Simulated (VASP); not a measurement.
# GeSe5 (F-43m) in VASP: a series of runs

Runs on GeSe5. Level: PBE. Tasks: single point, relaxation of cell and atoms.

Program: VASP 6.6.1. These are calculated values, not measurements. Logs are shortened: lines on timing, memory, paths and dates and some standing lists are left out, and cuts for length are marked.

### 1 The cell of the first run

Symmetry: F-43m, No. 216, cubic system. Conventional cell: a = 8.057 Å, b = 8.057 Å, c = 8.057 Å, α = 90.00°, β = 90.00°, γ = 90.00°. Within 4.4 Å of Ge (site symmetry -43m) lie 16 Se at 3.36 to 3.49 Å. Within 4.4 Å of Se (site symmetry -43m) lie 12 Se at 3.33 Å and 4 Ge at 3.49 Å. Se (site symmetry 3m) has 9 Se at 2.69 to 3.33 Å and 3 Ge at 3.36 Å within 3.6 Å.

The cell was generated, and may not be a known phase.

### 2 Single point, PBE

INCAR reads:

```
SYSTEM = GeSe5
PREC = Accurate
ENCUT = 500
EDIFF = 1E-6
ISMEAR = 0
SIGMA = 0.2
LREAL = .FALSE.
LASPH = .TRUE.
NELM = 120
ALGO = Normal
ISIF = 2
LWAVE = .FALSE.
LCHARG = .TRUE.
GGA = PE
LELF = .TRUE.
LVHAR = .TRUE.
NBANDS = 31
GGA_COMPAT = .FALSE.
```

KPOINTS reads:

```
regular mesh
0
G
  3 3 3
  0 0 0
```

POSCAR reads:

```
GeSe5
1.0
    0.0000000000      4.0286003719      4.0286003719
    4.0286003719      0.0000000000      4.0286003719
    4.0286003719      4.0286003719      0.0000000000
Ge Se
1 5
Direct
    0.0000000000      0.0000000000      0.0000000000
    0.2500000000      0.2500000000      0.2500000000
    0.1452939045      0.6182353652      0.6182353652
    0.6182353652      0.6182353652      0.6182353652
    0.6182353652      0.1452939045      0.6182353652
    0.6182353652      0.6182353652      0.1452939045
```

Potentials or basis: VASP PAW PBE potentials, release 64 (Ge_d, Se).

On the command line:

```
cat potpaw_PBE.64/Ge_d/POTCAR potpaw_PBE.64/Se/POTCAR > POTCAR
mpirun -np 1 vasp_std > vasp.out
```

OUTCAR:

```text
SYSTEM = GeSe5
   PREC = Accurate
   ENCUT = 500
   EDIFF = 1E-6
   ISMEAR = 0
   LREAL = .FALSE.
   LASPH = .TRUE.
   NELM = 120
   ISIF = 2
   GGA = PE

 ion  position               nearest neighbor table
   1  0.000  0.000  0.000-
   2  0.250  0.250  0.250-
   3  0.145  0.618  0.618-   4 2.69   5 2.69   6 2.69
   4  0.618  0.618  0.618-   3 2.69   5 2.69   6 2.69
   5  0.618  0.145  0.618-   3 2.69   4 2.69   6 2.69
   6  0.618  0.618  0.145-   3 2.69   4 2.69   5 2.69

  LATTYP: Found a face centered cubic cell.
 ALAT       =     8.0572007438

  Lattice vectors:

 A1 = (   0.0000000000,   4.0286003719,   4.0286003719)
 A2 = (   4.0286003719,   0.0000000000,   4.0286003719)
 A3 = (   4.0286003719,   4.0286003719,   0.0000000000)

Analysis of symmetry for initial positions (statically):
=====================================================================
 Subroutine PRICEL returns:
 Original cell was already a primitive cell.

 Routine SETGRP: Setting up the symmetry group for a
 face centered cubic supercell.

 Subroutine GETGRP returns: Found 24 space group operations
 (whereof 24 operations were pure point group operations)
 out of a pool of 48 trial point group operations.

The static configuration has the point symmetry T_d .

Analysis of symmetry for dynamics (positions and initial velocities):
=====================================================================
 Subroutine PRICEL returns:
 Original cell was already a primitive cell.

 Routine SETGRP: Setting up the symmetry group for a
 face centered cubic supercell.

 Subroutine GETGRP returns: Found 24 space group operations
 (whereof 24 operations were pure point group operations)
 out of a pool of 48 trial point group operations.

The dynamic configuration has the point symmetry T_d .

 Subroutine INISYM returns: Found 24 space group operations
 (whereof 24 operations are pure point group operations),
 and found     1 'primitive' translations

----------------------------------------------------------------------------------------

                                     Primitive cell

  volume of cell :     130.7653

  direct lattice vectors                    reciprocal lattice vectors
     0.000000000  4.028600372  4.028600372    -0.124112583  0.124112583  0.124112583
     4.028600372  0.000000000  4.028600372     0.124112583 -0.124112583  0.124112583
     4.028600372  4.028600372  0.000000000     0.124112583  0.124112583 -0.124112583

  length of vectors
     5.697301283  5.697301283  5.697301283     0.214969300  0.214969300  0.214969300

  position of ions in fractional coordinates (direct lattice)
     0.000000000  0.000000000  0.000000000
     0.250000000  0.250000000  0.250000000
     0.145293905  0.618235365  0.618235365
     0.618235365  0.618235365  0.618235365
     0.618235365  0.145293905  0.618235365
     0.618235365  0.618235365  0.145293905

  ion indices of the primitive-cell ions
   primitive index   ion index
                 1           1
                 2           2
                 3           3
                 4           4
                 5           5
                 6           6

----------------------------------------------------------------------------------------

 KPOINTS: regular mesh

Automatic generation of k-mesh.
 Grid dimensions read from file:
 generate k-points for:    3    3    3

 Generating k-lattice:

  Cartesian coordinates                     Fractional coordinates (reciprocal lattice)
    -0.041370861  0.041370861  0.041370861     0.333333333  0.000000000  0.000000000
     0.041370861 -0.041370861  0.041370861     0.000000000  0.333333333  0.000000000
     0.041370861  0.041370861 -0.041370861     0.000000000  0.000000000  0.333333333

  Length of vectors
     0.071656433  0.071656433  0.071656433

  Shift w.r.t. Gamma in fractional coordinates (k-lattice)
     0.000000000  0.000000000  0.000000000

 Subroutine IBZKPT returns following result:
 ===========================================

 Found      4 irreducible k-points:

 Following reciprocal coordinates:
            Coordinates               Weight
  0.000000  0.000000  0.000000      1.000000
  0.333333  0.000000  0.000000      8.000000
  0.333333  0.333333  0.000000      6.000000
 -0.333333  0.333333  0.000000     12.000000
   k-points           NKPTS =      4   k-points in BZ     NKDIM =      4   number of bands    NBANDS=     31
   number of dos      NEDOS =    301   number of ions     NIONS =      6
   total plane-waves  NPLWV =  74088
   dimension x,y,z NGX =    42 NGY =   42 NGZ =   42
   dimension x,y,z NGXF=    84 NGYF=   84 NGZF=   84
   ions per type =               1   5
   NGX,Y,Z   is equivalent  to a cutoff of  12.26, 12.26, 12.26 a.u.
   NGXF,Y,Z  is equivalent  to a cutoff of  24.51, 24.51, 24.51 a.u.
 SYSTEM =  GeSe5
   PREC   = accura    normal or accurate (medium, high low for compatibility)
   ISTART =      0    job   : 0-new  1-cont  2-samecut
   ICHARG =      2    charge: 1-file 2-atom 10-const
   ISPIN  =      1    spin polarized calculation?
   LNONCOLLINEAR =      F non collinear calculations
   LSORBIT =      F    spin-orbit coupling
   LASPH  =      T    aspherical Exc in radial PAW
   ENCUT  =  500.0 eV  36.75 Ry    6.06 a.u.  10.39 10.39 10.39*2*pi/ulx,y,z
   NELM   =    120;   NELMIN=  2; NELMDL= -5     # of ELM steps
   EDIFF  = 0.1E-05   stopping-criterion for ELM
   LREAL  =      F    real-space projection
   EDIFFG = 0.1E-04   stopping-criterion for IOM
   NSW    =      0    number of steps for IOM
   IBRION =     -1    ionic relax: 0-MD 1-quasi-New 2-CG
   NFREE  =      0    steps in history (QN), initial steepest desc. (CG)
   ISIF   =      2    stress and relaxation
   ISYM   =      2    0-nonsym 1-usesym 2-fastsym
   POTIM  = 0.5000    time-step for ionic-motion
   TEBEG  =    0.0;   TEEND  =   0.0 temperature during run
   PSTRESS=    0.0 pullay stress
   NELECT =      44.0000    total number of electrons
   NUPDOWN=      -1.0000    fix difference up-down
   EMIN   =  10.00;   EMAX   =-10.00  energy-range for DOS
   EFERMI =   0.00;   METHOD = LEGACY
   ISMEAR =     0;   SIGMA  =   0.20  broadening in eV -4-tet -1-fermi 0-gaus
   EFERMI_NEDOS =   21; number of points for ismear=-14 and -15
   IALGO  =     38    algorithm
   IMIX   =      4    mixing-type and parameters
     AMIX     =   0.40;   BMIX     =  1.00
     AMIX_MAG =   1.60;   BMIX_MAG =  1.00
  volume/ion in A,a.u.               =      21.79       147.07
  Fermi-wavevector in a.u.,A,eV,Ry     =   1.138662  2.151759 17.640653  1.296551
  Thomas-Fermi vector in A             =   2.275366
   LORBIT       =      0    0 simple, 1 ext, 2 COOP (PROOUT), +10 PAW based schemes
   GGA     = PE    functional components
   LHFCALC =     F    Hartree Fock is set to
   AEXX    =    0.0000 exact exchange contribution
   IVDW    =     0    specifies the selected vdW correction
   LEPSILON=     F    determine dielectric tensor
   LRPA    =     F    only Hartree local field effects (RPA)
 non-spin polarized calculation
 Gauss-broadening in eV      SIGMA  =   0.20
  energy-cutoff  :      500.00
  volume of cell :      130.77
 maximum number of plane-waves:      3347
 NGX is ok and might be reduce to    42

 number of electron      43.9999991 magnetization

 Free energy of the ion-electron system (eV)
  ---------------------------------------------------
  ext. energy  EPLUGINS =         0.00000000
  ---------------------------------------------------
  free energy    TOTEN  =       -17.86338990 eV

  energy without entropy =      -17.76974243  energy(sigma->0) =      -17.81656617

 E-fermi :   4.8541     XC(G=0): -10.2758

 val. band max:        4.7912013510   @ k =   0.3333   0.0000   0.0000
 cond. band min:       5.0616696622   @ k =   0.3333   0.0000   0.0000
 fundamental gap:      0.2704683112
 Fermi energy:         4.8540708577

 k-point     1 :       0.0000    0.0000    0.0000
  band No.  band energies     occupation
      1     -20.6477      2.00000
      2     -20.6477      2.00000
      3     -20.6466      2.00000
      4     -20.6466      2.00000
      5     -20.6466      2.00000
      6     -11.2375      2.00000
[... 23 lines left out ...]
     30      10.8731      0.00000
     31      12.5377      0.00000

 k-point     2 :       0.3333    0.0000    0.0000
  band No.  band energies     occupation
      1     -20.6478      2.00000
      2     -20.6478      2.00000
      3     -20.6466      2.00000
      4     -20.6465      2.00000
      5     -20.6465      2.00000
      6     -10.8183      2.00000
[... 23 lines left out ...]
     30      11.9924      0.00000
     31      12.6070      0.00000

 k-point     3 :       0.3333    0.3333    0.0000
  band No.  band energies     occupation
      1     -20.6479      2.00000
      2     -20.6477      2.00000
      3     -20.6467      2.00000
      4     -20.6465      2.00000
      5     -20.6465      2.00000
      6     -10.6508      2.00000
[... 23 lines left out ...]
     30      11.5984      0.00000
     31      13.1490      0.00000

 k-point     4 :      -0.3333    0.3333    0.0000
  band No.  band energies     occupation
      1     -20.6478      2.00000
      2     -20.6477      2.00000
      3     -20.6466      2.00000
      4     -20.6465      2.00000
      5     -20.6465      2.00000
      6     -10.3829      2.00000
[... 23 lines left out ...]
     30      11.7357      0.00000
     31      12.1596      0.00000

------------------------ aborting loop because EDIFF is reached ----------------------------------------

  FORCE on cell =-STRESS in cart. coord.  units (eV):
  Direction    XX          YY          ZZ          XY          YZ          ZX
  --------------------------------------------------------------------------------------
  -------------------------------------------------------------------------------------
  Total        0.1713847      0.1713847      0.1713847     -0.0000000      0.0000000      0.0000000
  in kB        2.0998584      2.0998584      2.0998584     -0.0000000      0.0000000      0.0000000
  external PRESSURE =       2.0998584 kB  Pullay stress =       0.0000000 kB

 VOLUME and BASIS-vectors are now :
 -----------------------------------------------------------------------------
  energy-cutoff  :      500.00
  volume of cell :      130.77
      direct lattice vectors                 reciprocal lattice vectors
     0.000000000  4.028600372  4.028600372    -0.124112583  0.124112583  0.124112583
     4.028600372  0.000000000  4.028600372     0.124112583 -0.124112583  0.124112583
     4.028600372  4.028600372  0.000000000     0.124112583  0.124112583 -0.124112583

 POSITION                                       TOTAL-FORCE (eV/Angst)
 -----------------------------------------------------------------------------------
      0.00000      0.00000      0.00000         0.000000     -0.000000      0.000000
      2.01430      2.01430      2.01430         0.000000     -0.000000      0.000000
      4.98125      3.07595      3.07595         0.040479     -0.040479     -0.040479
      4.98125      4.98125      4.98125         0.040479      0.040479      0.040479
      3.07595      4.98125      3.07595        -0.040479      0.040479     -0.040479
      3.07595      3.07595      4.98125        -0.040479     -0.040479      0.040479
 -----------------------------------------------------------------------------------
    total drift:                               -0.000000     -0.000000     -0.000000

  FREE ENERGIE OF THE ION-ELECTRON SYSTEM (eV)
  ---------------------------------------------------
  free  energy   TOTEN  =       -17.8633898969 eV

  energy  without entropy=      -17.7697424339  energy(sigma->0) =      -17.81656617
```

It used 29 s of CPU time on 1 thread of Intel Xeon 8481C, with other jobs on the host.

Results:

```
Free energy            : -17.8634 eV
Pressure               : 0.2 GPa
Largest force          : 0.070 eV/Å
Band gap on the k mesh : zero (bands 22 and 23 overlap by 1.63 eV)
```

Forces in eV/Å, atoms in the order of the input:
```
Ge   0.000  0.000  0.000
Se   0.000  0.000  0.000
Se   0.040 -0.040 -0.040
Se   0.040  0.040  0.040
Se  -0.040  0.040 -0.040
Se  -0.040 -0.040  0.040
```

Caveat: the k points lie up to 0.45 Å⁻¹ apart, too coarse for converged energies and pressures of a metal.

(Part 1 of 2 ends here.)

The gap in the log of VASP goes by the Fermi energy; the results here count the filled bands.